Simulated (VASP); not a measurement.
Here is a VASP 6.6.1 calculation.

The input INCAR:

```
SYSTEM = Y3AlN4
ALGO = Normal ; EDIFF = 1E-6
EDIFFG = -0.01 ; ENCUT = 600
GGA = PE ; IBRION = 2
ISIF = 3 ; ISMEAR = 0
KPAR = 2 ; LASPH = .TRUE.
LCHARG = .FALSE. ; LREAL = .FALSE.
LWAVE = .FALSE. ; NELM = 60
NSW = 100 ; PREC = Accurate
SIGMA = 0.02
```

The input KPOINTS:

```
k-points
0
G
  10 10 10
  0 0 0
```

Contents of POSCAR:

```
Y3AlN4
1.0
   -2.4089870771      2.4089870771      4.6502237997
    2.4089870771     -2.4089870771      4.6502237997
    2.4089870771      2.4089870771     -4.6502237997
Y Al N
3 1 4
Direct
    0.0000000000      0.0000000000      0.0000000000
    0.7500000000      0.2500000000      0.5000000000
    0.2500000000      0.7500000000      0.5000000000
    0.5000000000      0.5000000000      0.0000000000
    0.7289252823      0.7289252823      0.0000000000
    0.2710747177      0.2710747177      0.0000000000
    0.5000000000      0.0000000000      0.5000000000
    0.0000000000      0.5000000000      0.5000000000
```

Potentials or basis: VASP PAW PBE potentials, release 64 (Y_sv, Al, N).

Run with:

```bash
$ cat potpaw_PBE.64/Y_sv/POTCAR potpaw_PBE.64/Al/POTCAR potpaw_PBE.64/N/POTCAR > POTCAR
$ mpirun -np 2 vasp_std > vasp.out
```

Problem. Estimate the relaxed cell.

Solution. a = 5.762 Å, b = 5.762 Å, c = 5.762 Å, α = 130.61°, β = 130.61°, γ = 72.43°.

Problem. Estimate the band gap on the k mesh.

Solution. 0.47 eV.

Problem. What does it give for the relaxed volume?

Solution. 13.47 Å³/atom.

Problem. Predict the space group after relaxing (to 0.1 Å).

Solution. I4/mmm (No. 139).

Forces on the atoms (eV/Å):
```
Y    0.000  0.000  0.000
Y    0.000  0.000  0.000
Y    0.000  0.000  0.000
Al   0.000  0.000  0.000
N    0.000  0.000 -0.004
N    0.000  0.000  0.004
N    0.000  0.000  0.000
N    0.000  0.000  0.000
```

Caveat: semilocal functionals underestimate gaps, and a narrow one can read as zero. A k mesh can miss the band edges.

Timing: the PBE cell relaxation behind this (8 atoms in its input) needed 5.8 min on 2 MPI ranks of AMD EPYC 9R45 (Zen 5). The host was shared with other jobs, which can slow a run.
